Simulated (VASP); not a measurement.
# C in VASP: single point with PBE

Aim: the single point of C with PBE.

Program: VASP 6.6.1. These are calculated values, not measurements. Logs are shortened: lines on timing, memory, paths and dates and some standing lists are left out, and cuts for length are marked.

## Step 1: The cell of the first run

The cell holds a slab with vacuum, 2 atoms: a = 2.456 Å, b = 2.456 Å, c = 13.054 Å, α = 90.00°, β = 90.00°, γ = 120.00°.

## Step 2: Single point, PBE, non-collinear spin, zero start, spin-orbit coupling

Input file INCAR:

```
PREC     = Accurate       # precision mode
ENCUT    = 520            # plane-wave cutoff, eV
EDIFF    = 1E-6           # SCF threshold, eV
ISMEAR   = 0              # smearing method
SIGMA    = 0.05           # smearing width, eV
LREAL    = F              # projectors in reciprocal space
LASPH    = T              # aspherical terms in the spheres
NELM     = 150            # most SCF steps
ALGO     = Normal         # electronic algorithm
ISIF     = 2              # what is computed and relaxed
LWAVE    = F              # write WAVECAR
LCHARG   = F              # write CHGCAR
LNONCOLLINEAR= T              # non-collinear magnetism
MAGMOM   = 0 0 0 0 0 0    # initial moments
LORBIT   = 11             # projections on sites
LSORBIT  = T              # spin-orbit coupling
GGA_COMPAT= F            
LORBMOM  = T            
GGA      = PE             # functional
NBANDS   = 20             # bands
```

Input file KPOINTS:

```
Automatic mesh
0
Gamma
  30 30 1
```

Input file POSCAR:

```
C
1.0
    2.4560526900      0.0000000000      0.0000000000
   -1.2280263500      2.1270040300      0.0000000000
    0.0000000000      0.0000000000     13.0535521700
C
2
Direct
    0.6666666700      0.3333333300      0.4979487500
    0.3333333300      0.6666666700      0.5020512500
```

Potentials or basis: VASP PAW PBE potentials, release 64 (C).

Started as:

```console
$ cat potpaw_PBE.64/C/POTCAR > POTCAR
$ mpirun -np 1 vasp_ncl > vasp.out
```

OUTCAR:

```text
PREC = Accurate
   ENCUT = 520
   EDIFF = 1E-6
   ISMEAR = 0
   LREAL = F
   LASPH = T
   NELM = 150
   ISIF = 2
   LNONCOLLINEAR = T
   LORBIT = 11
   LSORBIT = T
   GGA = PE

 ion  position               nearest neighbor table
   1  0.667  0.333  0.498-   2 1.42   2 1.42   2 1.42
   2  0.333  0.667  0.502-   1 1.42   1 1.42   1 1.42

  LATTYP: Found a hexagonal cell.
 ALAT       =     2.4560526900
 C/A-ratio  =     5.3148502160

  Lattice vectors:

 A1 = (   2.4560526900,   0.0000000000,   0.0000000000)
 A2 = (  -1.2280263500,   2.1270040300,   0.0000000000)
 A3 = (   0.0000000000,   0.0000000000,  13.0535521700)

Analysis of symmetry for initial positions (statically):
=====================================================================
 Subroutine PRICEL returns:
 Original cell was already a primitive cell.

 Routine SETGRP: Setting up the symmetry group for a
 hexagonal supercell.

 Subroutine GETGRP returns: Found 12 space group operations
 (whereof 12 operations were pure point group operations)
 out of a pool of 24 trial point group operations.

The static configuration has the point symmetry D_3d.

Analysis of symmetry for dynamics (positions and initial velocities):
=====================================================================
 Subroutine PRICEL returns:
 Original cell was already a primitive cell.

 Routine SETGRP: Setting up the symmetry group for a
 hexagonal supercell.

 Subroutine GETGRP returns: Found 12 space group operations
 (whereof 12 operations were pure point group operations)
 out of a pool of 24 trial point group operations.

The dynamic configuration has the point symmetry D_3d.

Analysis of structural, dynamic, and magnetic symmetry:
=====================================================================
 Subroutine PRICEL returns:
 Original cell was already a primitive cell.

 Routine SETGRP: Setting up the symmetry group for a
 hexagonal supercell.

 Subroutine GETGRP returns: Found 12 space group operations
 (whereof 12 operations were pure point group operations)
 out of a pool of 24 trial point group operations.

The overall configuration has the point symmetry D_3d.

 Subroutine INISYM returns: Found 12 space group operations
 (whereof 12 operations are pure point group operations),
 and found     1 'primitive' translations

----------------------------------------------------------------------------------------

                                     Primitive cell

  volume of cell :      68.1922

  direct lattice vectors                    reciprocal lattice vectors
     2.456052690  0.000000000  0.000000000     0.407157389  0.235072428  0.000000000
    -1.228026350  2.127004030  0.000000000     0.000000000  0.470144854  0.000000000
     0.000000000  0.000000000 13.053552170     0.000000000  0.000000000  0.076607500

  length of vectors
     2.456052690  2.456052699 13.053552170     0.470144856  0.470144854  0.076607500

  position of ions in fractional coordinates (direct lattice)
     0.666666670  0.333333330  0.497948750
     0.333333330  0.666666670  0.502051250

  ion indices of the primitive-cell ions
   primitive index   ion index
                 1           1
                 2           2

----------------------------------------------------------------------------------------

 KPOINTS: Automatic mesh

Automatic generation of k-mesh.
 Grid dimensions read from file:
 generate k-points for:   30   30    1

 Generating k-lattice:

  Cartesian coordinates                     Fractional coordinates (reciprocal lattice)
     0.013571913  0.007835748  0.000000000     0.033333333  0.000000000  0.000000000
     0.000000000  0.015671495  0.000000000     0.000000000  0.033333333  0.000000000
     0.000000000  0.000000000  0.076607500     0.000000000  0.000000000  1.000000000

  Length of vectors
     0.015671495  0.015671495  0.076607500

  Shift w.r.t. Gamma in fractional coordinates (k-lattice)
     0.000000000  0.000000000  0.000000000
[... 89 lines left out ...]

 number of electron       7.9999998 magnetization      -0.0000000      0.0000000      0.0000000

 number of electron       7.9999998 magnetization       0.0000000     -0.0000000     -0.0000000

 Free energy of the ion-electron system (eV)
  ---------------------------------------------------
  ext. energy  EPLUGINS =         0.00000000
  ---------------------------------------------------
  free energy    TOTEN  =       -18.42422467 eV

  energy without entropy =      -18.42409929  energy(sigma->0) =      -18.42416198

 E-fermi :  -1.9068     XC(G=0):  -3.2904

 val. band max:       -1.9068211147   @ k =   0.3333   0.3333   0.0000
 cond. band min:      -1.9068132211   @ k =   0.3333   0.3333   0.0000
 fundamental gap:      0.0000078936
 Fermi energy:        -1.9068171746

 k-point     1 :       0.0000    0.0000    0.0000
  band No.  band energies     occupation
      1     -21.5126      1.00000
      2     -21.5126      1.00000
      3      -9.5926      1.00000
      4      -9.5926      1.00000
      5      -4.9208      1.00000
      6      -4.9208      1.00000
[... 541 lines left out ...]
     19       8.2244      0.00000
     20       8.2244      0.00000

 [... further k-points ...]

------------------------ aborting loop because EDIFF is reached ----------------------------------------

  FORCE on cell =-STRESS in cart. coord.  units (eV):
  Direction    XX          YY          ZZ          XY          YZ          ZX
  --------------------------------------------------------------------------------------
  -------------------------------------------------------------------------------------
  Total        0.6564012      0.6564012     -0.0585859     -0.0000000      0.0000000      0.0000000
  in kB       15.4221620     15.4221621     -1.3764763     -0.0000000      0.0000000      0.0000000
  external PRESSURE =       9.8226159 kB  Pullay stress =       0.0000000 kB

 VOLUME and BASIS-vectors are now :
 -----------------------------------------------------------------------------
  energy-cutoff  :      520.00
  volume of cell :       68.19
      direct lattice vectors                 reciprocal lattice vectors
     2.456052690  0.000000000  0.000000000     0.407157389  0.235072428  0.000000000
    -1.228026350  2.127004030  0.000000000     0.000000000  0.470144854  0.000000000
     0.000000000  0.000000000 13.053552170     0.000000000  0.000000000  0.076607500

 POSITION                                       TOTAL-FORCE (eV/Angst)
 -----------------------------------------------------------------------------------
      1.22803      0.70900      6.50000         0.000000      0.000000      0.896416
     -0.00000      1.41800      6.55355        -0.000000     -0.000000     -0.896416
 -----------------------------------------------------------------------------------
    total drift:                                0.000000     -0.000000      0.000000

  FREE ENERGIE OF THE ION-ELECTRON SYSTEM (eV)
  ---------------------------------------------------
  free  energy   TOTEN  =       -18.4242246698 eV

  energy  without entropy=      -18.4240992944  energy(sigma->0) =      -18.42416198

 orbital moment (x)

 # of ion     p       tot
 --------------------------------
  1         0.000   0.000
  2         0.000   0.000
 --------------------------------
            0.000   0.000

 orbital moment (y)

 # of ion     p       tot
 --------------------------------
  1        -0.000  -0.000
  2        -0.000  -0.000
 --------------------------------
           -0.000  -0.000

 orbital moment (z)

 # of ion     p       tot
 --------------------------------
  1        -0.000  -0.000
  2        -0.000  -0.000
 --------------------------------
           -0.000  -0.000

 Spin-Orbit-Coupling matrix elements

 Ion:    1  E_soc:     -0.0000146
 l=   1
     0.0000000    -0.0000026    -0.0000022
    -0.0000026     0.0000000    -0.0000026
    -0.0000022    -0.0000026     0.0000000
 l=   2
     0.0000000     0.0000000     0.0000000     0.0000000     0.0000000
     0.0000000     0.0000000     0.0000000     0.0000000     0.0000000
     0.0000000     0.0000000     0.0000000     0.0000000     0.0000000
     0.0000000     0.0000000     0.0000000     0.0000000     0.0000000
     0.0000000     0.0000000     0.0000000     0.0000000     0.0000000
 l=   3
     0.0000000     0.0000000     0.0000000     0.0000000     0.0000000     0.0000000     0.0000000
     0.0000000     0.0000000     0.0000000     0.0000000     0.0000000     0.0000000     0.0000000
     0.0000000     0.0000000     0.0000000     0.0000000     0.0000000     0.0000000     0.0000000
     0.0000000     0.0000000     0.0000000     0.0000000     0.0000000     0.0000000     0.0000000
     0.0000000     0.0000000     0.0000000     0.0000000     0.0000000     0.0000000     0.0000000
     0.0000000     0.0000000     0.0000000     0.0000000     0.0000000     0.0000000     0.0000000
     0.0000000     0.0000000     0.0000000     0.0000000     0.0000000     0.0000000     0.0000000

 Ion:    2  E_soc:     -0.0000146
 l=   1
     0.0000000    -0.0000026    -0.0000022
    -0.0000026     0.0000000    -0.0000026
    -0.0000022    -0.0000026     0.0000000
 l=   2
     0.0000000     0.0000000     0.0000000     0.0000000     0.0000000
     0.0000000     0.0000000     0.0000000     0.0000000     0.0000000
     0.0000000     0.0000000     0.0000000     0.0000000     0.0000000
     0.0000000     0.0000000     0.0000000     0.0000000     0.0000000
     0.0000000     0.0000000     0.0000000     0.0000000     0.0000000
 l=   3
     0.0000000     0.0000000     0.0000000     0.0000000     0.0000000     0.0000000     0.0000000
     0.0000000     0.0000000     0.0000000     0.0000000     0.0000000     0.0000000     0.0000000
     0.0000000     0.0000000     0.0000000     0.0000000     0.0000000     0.0000000     0.0000000
     0.0000000     0.0000000     0.0000000     0.0000000     0.0000000     0.0000000     0.0000000
     0.0000000     0.0000000     0.0000000     0.0000000     0.0000000     0.0000000     0.0000000
     0.0000000     0.0000000     0.0000000     0.0000000     0.0000000     0.0000000     0.0000000
     0.0000000     0.0000000     0.0000000     0.0000000     0.0000000     0.0000000     0.0000000

 total charge

# of ion       s       p       d       tot
------------------------------------------
    1        0.866   1.796   0.000   2.662
    2        0.866   1.796   0.000   2.662
--------------------------------------------------
tot          1.732   3.592   0.000   5.324

 magnetization (x)

# of ion       s       p       d       tot
------------------------------------------
    1        0.000   0.000   0.000   0.000
    2        0.000   0.000   0.000   0.000
--------------------------------------------------
tot          0.000   0.000   0.000   0.000

 magnetization (y)

# of ion       s       p       d       tot
------------------------------------------
    1       -0.000  -0.000   0.000  -0.000
    2        0.000  -0.000   0.000   0.000
--------------------------------------------------
tot          0.000  -0.000   0.000  -0.000

 magnetization (z)

# of ion       s       p       d       tot
------------------------------------------
    1        0.000   0.000   0.000   0.000
    2        0.000   0.000   0.000   0.000
--------------------------------------------------
tot          0.000   0.000   0.000   0.000
```

It took 7.7 min on 1 thread of Intel Xeon Platinum 8259CL at 2.50GHz (Skylake/Cascade Lake), shared host; peak memory 0.4 GiB.

Results:

```yaml
Free_energy: -18.4242 eV
Largest_force: 0.896 eV/Å
Net_moment: 0.00 μB per cell
Valence_electrons_inside_the_program's_atomic_spheres: C 2.66
```

Forces in eV/Å, atoms in the order of the input:
```
C    0.000  0.000  0.896
C    0.000  0.000 -0.896
```

Moments on the atoms (μB; x, y, z):
```
C   0.00 0.00 0.00
C   0.00 0.00 0.00
```

Caveat: there is no dipole correction, which matters where the two faces differ.
